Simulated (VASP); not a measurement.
# Ho4S in VASP: further runs

The runs below take Ho4S through single point, with PBE.

Everything below comes from runs of VASP 6.6.1. Logs are shortened: lines on timing, memory, paths and dates and some standing lists are left out, and cuts for length are marked.

### 1 The cell of the first run

The typed cell holds 5 atoms: a = 6.526 Å, b = 6.526 Å, c = 3.270 Å, α = 90.00°, β = 90.00°, γ = 90.00°.

The cell was generated, and may not be a known phase.

### 2 Single point, PBE

INCAR reads:

```
PREC     = Accurate       # precision mode
ENCUT    = 500            # plane-wave cutoff, eV
EDIFF    = 1E-6           # SCF threshold, eV
ISMEAR   = 0              # smearing method
SIGMA    = 0.2            # smearing width, eV
LREAL    = False          # projectors in reciprocal space
LASPH    = True           # aspherical terms in the spheres
NELM     = 200            # most SCF steps
ALGO     = Normal         # electronic algorithm
ISIF     = 2              # what is computed and relaxed
LWAVE    = False          # write WAVECAR
LCHARG   = False          # write CHGCAR
GGA      = PE             # functional
NBANDS   = 29             # bands
GGA_COMPAT= False        
LMAXMIX  = 6              # l up to which the mixer works
```

KPOINTS reads:

```
Automatic mesh
0
Gamma
  3 3 3
```

POSCAR reads:

```
Ho4S
1.0
    6.5262293020      0.0000000000      0.0000000000
    0.0000000000      6.5262293020      0.0000000000
    0.0000000000      0.0000000000      3.2695064330
Ho S
4 1
Direct
    0.7515934330      0.7515934330      0.4081632021
    0.2484065670      0.2484065670      0.4081632021
    0.2484065670      0.7515934330      0.4081632021
    0.7515934330      0.2484065670      0.4081632021
    0.0000000000      0.0000000000     -0.0918804882
```

Potentials or basis: VASP PAW PBE potentials, release 64 (Ho_3, S), 4f in core.

The run is started by

```bash
cat potpaw_PBE.64/Ho_3/POTCAR potpaw_PBE.64/S/POTCAR > POTCAR
mpirun -np 1 vasp_std > vasp.out
```

OUTCAR:

```text
PREC = Accurate
   ENCUT = 500
   EDIFF = 1E-6
   ISMEAR = 0
   LREAL = False
   LASPH = True
   NELM = 200
   ISIF = 2
   GGA = PE

 ion  position               nearest neighbor table
   1  0.752  0.752  0.408-   5 2.82   5 2.82   3 3.24   4 3.24   4 3.28   3 3.28
   2  0.248  0.248  0.408-   5 2.82   5 2.82   3 3.24   4 3.24   4 3.28   3 3.28
   3  0.248  0.752  0.408-   5 2.82   5 2.82   1 3.24   2 3.24   1 3.28   2 3.28
   4  0.752  0.248  0.408-   5 2.82   5 2.82   1 3.24   2 3.24   1 3.28   2 3.28
   5  0.000  0.000  0.908-   1 2.82   2 2.82   3 2.82   4 2.82   1 2.82   2 2.82   3 2.82   4 2.82

  LATTYP: Found a simple tetragonal cell.
 ALAT       =     6.5262293020
 C/A-ratio  =     0.5009793989

  Lattice vectors:

 A1 = (   6.5262293020,   0.0000000000,   0.0000000000)
 A2 = (   0.0000000000,   6.5262293020,   0.0000000000)
 A3 = (   0.0000000000,   0.0000000000,   3.2695064330)

Analysis of symmetry for initial positions (statically):
=====================================================================
 Subroutine PRICEL returns:
 Original cell was already a primitive cell.

 Routine SETGRP: Setting up the symmetry group for a
 simple tetragonal supercell.

 Subroutine GETGRP returns: Found  8 space group operations
 (whereof  8 operations were pure point group operations)
 out of a pool of 16 trial point group operations.

The static configuration has the point symmetry C_4v.

Analysis of symmetry for dynamics (positions and initial velocities):
=====================================================================
 Subroutine PRICEL returns:
 Original cell was already a primitive cell.

 Routine SETGRP: Setting up the symmetry group for a
 simple tetragonal supercell.

 Subroutine GETGRP returns: Found  8 space group operations
 (whereof  8 operations were pure point group operations)
 out of a pool of 16 trial point group operations.

The dynamic configuration has the point symmetry C_4v.

 Subroutine INISYM returns: Found  8 space group operations
 (whereof  8 operations are pure point group operations),
 and found     1 'primitive' translations

----------------------------------------------------------------------------------------

                                     Primitive cell

  volume of cell :     139.2537

  direct lattice vectors                    reciprocal lattice vectors
     6.526229302  0.000000000  0.000000000     0.153227837  0.000000000  0.000000000
     0.000000000  6.526229302  0.000000000     0.000000000  0.153227837  0.000000000
     0.000000000  0.000000000  3.269506433     0.000000000  0.000000000  0.305856563

  length of vectors
     6.526229302  6.526229302  3.269506433     0.153227837  0.153227837  0.305856563

  position of ions in fractional coordinates (direct lattice)
     0.751593433  0.751593433  0.408163202
     0.248406567  0.248406567  0.408163202
     0.248406567  0.751593433  0.408163202
     0.751593433  0.248406567  0.408163202
     0.000000000  0.000000000  0.908119512

  ion indices of the primitive-cell ions
   primitive index   ion index
                 1           1
                 2           2
                 3           3
                 4           4
                 5           5

----------------------------------------------------------------------------------------

 KPOINTS: Automatic mesh

Automatic generation of k-mesh.
 Grid dimensions read from file:
 generate k-points for:    3    3    3

 Generating k-lattice:

  Cartesian coordinates                     Fractional coordinates (reciprocal lattice)
     0.051075946  0.000000000  0.000000000     0.333333333  0.000000000  0.000000000
     0.000000000  0.051075946  0.000000000     0.000000000  0.333333333  0.000000000
     0.000000000  0.000000000  0.101952188     0.000000000  0.000000000  0.333333333

  Length of vectors
     0.051075946  0.051075946  0.101952188

  Shift w.r.t. Gamma in fractional coordinates (k-lattice)
     0.000000000  0.000000000  0.000000000

 Subroutine IBZKPT returns following result:
 ===========================================

 Found      6 irreducible k-points:

 Following reciprocal coordinates:
            Coordinates               Weight
  0.000000  0.000000  0.000000      1.000000
  0.333333  0.000000  0.000000      4.000000
  0.333333  0.333333  0.000000      4.000000
  0.000000  0.000000  0.333333      2.000000
  0.333333  0.000000  0.333333      8.000000
  0.333333  0.333333  0.333333      8.000000
   k-points           NKPTS =      6   k-points in BZ     NKDIM =      6   number of bands    NBANDS=     29
   number of dos      NEDOS =    301   number of ions     NIONS =      5
   total plane-waves  NPLWV =  55296
   dimension x,y,z NGX =    48 NGY =   48 NGZ =   24
   dimension x,y,z NGXF=    96 NGYF=   96 NGZF=   48
   ions per type =               4   1
   NGX,Y,Z   is equivalent  to a cutoff of  12.23, 12.23, 12.20 a.u.
   NGXF,Y,Z  is equivalent  to a cutoff of  24.45, 24.45, 24.41 a.u.
 SYSTEM =  unknown system
   PREC   = accura    normal or accurate (medium, high low for compatibility)
   ISTART =      0    job   : 0-new  1-cont  2-samecut
   ICHARG =      2    charge: 1-file 2-atom 10-const
   ISPIN  =      1    spin polarized calculation?
   LNONCOLLINEAR =      F non collinear calculations
   LSORBIT =      F    spin-orbit coupling
   LASPH  =      T    aspherical Exc in radial PAW
   ENCUT  =  500.0 eV  36.75 Ry    6.06 a.u.  11.90 11.90  5.96*2*pi/ulx,y,z
   NELM   =    200;   NELMIN=  2; NELMDL= -5     # of ELM steps
   EDIFF  = 0.1E-05   stopping-criterion for ELM
   LREAL  =      F    real-space projection
   EDIFFG = 0.1E-04   stopping-criterion for IOM
   NSW    =      0    number of steps for IOM
   IBRION =     -1    ionic relax: 0-MD 1-quasi-New 2-CG
   NFREE  =      0    steps in history (QN), initial steepest desc. (CG)
   ISIF   =      2    stress and relaxation
   ISYM   =      2    0-nonsym 1-usesym 2-fastsym
   POTIM  = 0.5000    time-step for ionic-motion
   TEBEG  =    0.0;   TEEND  =   0.0 temperature during run
   PSTRESS=    0.0 pullay stress
   NELECT =      42.0000    total number of electrons
   NUPDOWN=      -1.0000    fix difference up-down
   EMIN   =  10.00;   EMAX   =-10.00  energy-range for DOS
   EFERMI =   0.00;   METHOD = LEGACY
   ISMEAR =     0;   SIGMA  =   0.20  broadening in eV -4-tet -1-fermi 0-gaus
   EFERMI_NEDOS =   21; number of points for ismear=-14 and -15
   IALGO  =     38    algorithm
   IMIX   =      4    mixing-type and parameters
     AMIX     =   0.40;   BMIX     =  1.00
     AMIX_MAG =   1.60;   BMIX_MAG =  1.00
  volume/ion in A,a.u.               =      27.85       187.95
  Fermi-wavevector in a.u.,A,eV,Ry     =   1.097882  2.074696 16.399711  1.205345
  Thomas-Fermi vector in A             =   2.234250
   LORBIT       =      0    0 simple, 1 ext, 2 COOP (PROOUT), +10 PAW based schemes
   GGA     = PE    functional components
   LHFCALC =     F    Hartree Fock is set to
   AEXX    =    0.0000 exact exchange contribution
   IVDW    =     0    specifies the selected vdW correction
   LEPSILON=     F    determine dielectric tensor
   LRPA    =     F    only Hartree local field effects (RPA)
 non-spin polarized calculation
 Gauss-broadening in eV      SIGMA  =   0.20
  energy-cutoff  :      500.00
  volume of cell :      139.25
 maximum number of plane-waves:      3548
 NGX is ok and might be reduce to    48
   NGX = 23   NGY = 23   NGZ = 11

 number of electron      42.0000001 magnetization

 Free energy of the ion-electron system (eV)
  ---------------------------------------------------
  ext. energy  EPLUGINS =         0.00000000
  ---------------------------------------------------
  free energy    TOTEN  =       -23.42543377 eV

  energy without entropy =      -23.26039242  energy(sigma->0) =      -23.34291309

 E-fermi :   3.7392     XC(G=0):  -9.9141

 val. band max:        3.6097529249   @ k =   0.3333   0.0000   0.3333
 cond. band min:       3.7406594071   @ k =   0.0000   0.0000   0.0000
 fundamental gap:      0.1309064822
 Fermi energy:         3.7392084033

 k-point     1 :       0.0000    0.0000    0.0000
  band No.  band energies     occupation
      1     -21.0394      2.00000
      2     -20.8454      2.00000
      3     -20.8187      2.00000
      4     -20.8187      2.00000
      5     -20.2301      2.00000
      6     -20.1942      2.00000
[... 21 lines left out ...]
     28       6.7034      0.00000
     29       6.7967      0.00000

 k-point     2 :       0.3333    0.0000    0.0000
  band No.  band energies     occupation
      1     -20.9624      2.00000
      2     -20.8489      2.00000
      3     -20.7261      2.00000
      4     -20.6591      2.00000
      5     -20.3812      2.00000
      6     -20.3187      2.00000
[... 21 lines left out ...]
     28       6.4859      0.00000
     29       6.9571      0.00000

 k-point     3 :       0.3333    0.3333    0.0000
  band No.  band energies     occupation
      1     -20.8396      2.00000
      2     -20.6979      2.00000
      3     -20.6787      2.00000
      4     -20.6586      2.00000
      5     -20.3803      2.00000
      6     -20.3640      2.00000
[... 21 lines left out ...]
     28       6.3534      0.00000
     29       6.8371      0.00000

 k-point     4 :       0.0000    0.0000    0.3333
  band No.  band energies     occupation
      1     -20.9271      2.00000
      2     -20.7824      2.00000
      3     -20.7749      2.00000
      4     -20.7459      2.00000
      5     -20.7459      2.00000
      6     -20.6717      2.00000
[... 21 lines left out ...]
     28       6.5022      0.00000
     29       6.8572      0.00000

 k-point     5 :       0.3333    0.0000    0.3333
  band No.  band energies     occupation
      1     -20.8610      2.00000
      2     -20.7741      2.00000
      3     -20.7569      2.00000
      4     -20.6979      2.00000
      5     -20.6531      2.00000
      6     -20.6527      2.00000
[... 21 lines left out ...]
     28       6.3305      0.00000
     29       6.3567      0.00000

 k-point     6 :       0.3333    0.3333    0.3333
  band No.  band energies     occupation
      1     -20.7660      2.00000
      2     -20.7094      2.00000
      3     -20.6769      2.00000
      4     -20.6766      2.00000
      5     -20.6350      2.00000
      6     -20.6126      2.00000
[... 21 lines left out ...]
     28       6.1882      0.00000
     29       6.2649      0.00000

------------------------ aborting loop because EDIFF is reached ----------------------------------------

  FORCE on cell =-STRESS in cart. coord.  units (eV):
  Direction    XX          YY          ZZ          XY          YZ          ZX
  --------------------------------------------------------------------------------------
  -------------------------------------------------------------------------------------
  Total        0.5883413      0.5883413      0.1311296      0.0000000      0.0000000      0.0000000
  in kB        6.7691336      6.7691336      1.5087056      0.0000000      0.0000000      0.0000000
  external PRESSURE =       5.0156576 kB  Pullay stress =       0.0000000 kB

 VOLUME and BASIS-vectors are now :
 -----------------------------------------------------------------------------
  energy-cutoff  :      500.00
  volume of cell :      139.25
      direct lattice vectors                 reciprocal lattice vectors
     6.526229302  0.000000000  0.000000000     0.153227837  0.000000000  0.000000000
     0.000000000  6.526229302  0.000000000     0.000000000  0.153227837  0.000000000
     0.000000000  0.000000000  3.269506433     0.000000000  0.000000000  0.305856563

 POSITION                                       TOTAL-FORCE (eV/Angst)
 -----------------------------------------------------------------------------------
      4.90507      4.90507      1.33449        -0.019746     -0.019746     -0.000237
      1.62116      1.62116      1.33449         0.019746      0.019746     -0.000237
      1.62116      4.90507      1.33449         0.019746     -0.019746     -0.000237
      4.90507      1.62116      1.33449        -0.019746      0.019746     -0.000237
      0.00000      0.00000      2.96910         0.000000     -0.000000      0.000947
 -----------------------------------------------------------------------------------
    total drift:                                0.000000      0.000000     -0.000036

  FREE ENERGIE OF THE ION-ELECTRON SYSTEM (eV)
  ---------------------------------------------------
  free  energy   TOTEN  =       -23.4254337670 eV

  energy  without entropy=      -23.2603924185  energy(sigma->0) =      -23.34291309
```

Run time: 28 s. Hardware: 1 thread of Intel Xeon Platinum 8175M at 2.50GHz (Skylake/Cascade Lake), shared host; peak memory 0.23 GiB.

Results:

* Free energy: -23.4254 eV
* Pressure: 0.5 GPa
* Largest force: 0.028 eV/Å
* Band gap on the k mesh: zero (bands 21 and 22 overlap by 0.91 eV)

Forces on the atoms (eV/Å):
```
Ho  -0.020 -0.020  0.000
Ho   0.020  0.020  0.000
Ho   0.020 -0.020  0.000
Ho  -0.020  0.020  0.000
S    0.000  0.000  0.001
```

Stress tensor (GPa, compression positive):
```
0.68 0.00 0.00
0.00 0.68 0.00
0.00 0.00 0.15
```

Caveat: the k points lie up to 0.64 Å⁻¹ apart, too coarse for converged energies and pressures of a metal; spin-orbit coupling is left out, which moves the levels of the heavy elements; the 4f electrons are frozen in the core, so they carry no moment and show no levels; the run has no spin polarisation.

(Continued in part 2 of 2.)

The gap in the log of VASP goes by the Fermi energy; the results here count the filled bands.